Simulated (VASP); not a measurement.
A run of VASP 6.6.1:

Contents of INCAR:

```
SYSTEM = Ru2Br3
PREC = Accurate ; ENCUT = 520
EDIFF = 1E-6 ; ISMEAR = -1
SIGMA = 0.1 ; LREAL = .FALSE.
LASPH = .TRUE. ; NELM = 60
ALGO = Normal ; ISIF = 2
LWAVE = .FALSE. ; LCHARG = .FALSE.
GGA = PS ; NBANDS = 60
```

File KPOINTS:

```
Automatic mesh
0
G
  10 10 2
  0 0 0
```

POSCAR

```
Ru2Br3
1.0
    1.7570991922      3.0433850749      0.0000000000
   -1.7570991922      3.0433850749      0.0000000000
    0.0000000000      0.0000000000     19.9577948869
Ru Br
4 6
Direct
    0.3333333333      0.3333333333      0.1451364671
    0.6666666667      0.6666666667      0.6451364671
    0.3333333333      0.3333333333      0.3548635329
    0.6666666667      0.6666666667      0.8548635329
    0.3333333333      0.3333333333      0.9176405528
    0.6666666667      0.6666666667      0.4176405528
    0.3333333333      0.3333333333      0.5823594472
    0.6666666667      0.6666666667      0.0823594472
    0.3333333333      0.3333333333      0.7500000000
    0.6666666667      0.6666666667      0.2500000000
```

Potentials or basis: VASP PAW PBE potentials, release 64 (Ru_pv, Br).

Launch:

```sh
$ cat potpaw_PBE.64/Ru_pv/POTCAR potpaw_PBE.64/Br/POTCAR > POTCAR
$ mpirun -np 1 vasp_std > vasp.out
```

Hardware: 1 thread of Intel(R) Xeon(R) Processor (Emerald Rapids), with other jobs on the host.

Question: Estimate the wall time of this run.

Answer: Run time: 12 min on 1 thread of Intel(R) Xeon(R) Processor (Emerald Rapids), with other jobs on the host, peak memory 0.49 GiB. Counts: scf iterations 15, k points 28.
